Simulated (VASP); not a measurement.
Input of a VASP 6.6.1 run:

The input INCAR:

```
PREC = Accurate
ENCUT = 520
EDIFF = 1E-7
ISMEAR = -1
SIGMA = 0.05
LREAL = False
LASPH = True
NELM = 100
ALGO = Fast
ISIF = 2
LWAVE = False
LCHARG = True
GGA = PS
LELF = True
LVHAR = True
NBANDS = 41
```

The input KPOINTS:

```
Automatic mesh
0
Gamma
  8 8 8
```

POSCAR

```
BaMn2Bi2
1.0
   -2.2462852742      2.2462852742      7.2781801451
    2.2462852742     -2.2462852742      7.2781801451
    2.2462852742      2.2462852742     -7.2781801451
Bi Ba Mn
2 1 2
Direct
    0.6332120000      0.6332120000      0.0000000000
    0.3667880000      0.3667880000      0.0000000000
    0.0000000000      0.0000000000      0.0000000000
    0.7500000000      0.2500000000      0.5000000000
    0.2500000000      0.7500000000      0.5000000000
```

Potentials or basis: VASP PAW PBE potentials, release 64 (Bi_d, Ba_sv, Mn_pv).

Launch:

```bash
$ cat potpaw_PBE.64/Bi_d/POTCAR potpaw_PBE.64/Ba_sv/POTCAR potpaw_PBE.64/Mn_pv/POTCAR > POTCAR
$ mpirun -np 1 vasp_std > vasp.out
```

(1) What does it give for the pressure?

(2) What does it give for the largest force?

## Answers

(1) -10.3 GPa.

(2) 1.631 eV/Å.

Caveat: the cell stands under tension; the PAW data sets were made with another functional, which shifts forces and pressure a little; the run has no spin polarisation.

The PBEsol single point behind this (5 atoms in its input) took 35 min on one MPI rank of AMD EPYC 7R43 (Zen 3). The host was shared with other jobs.
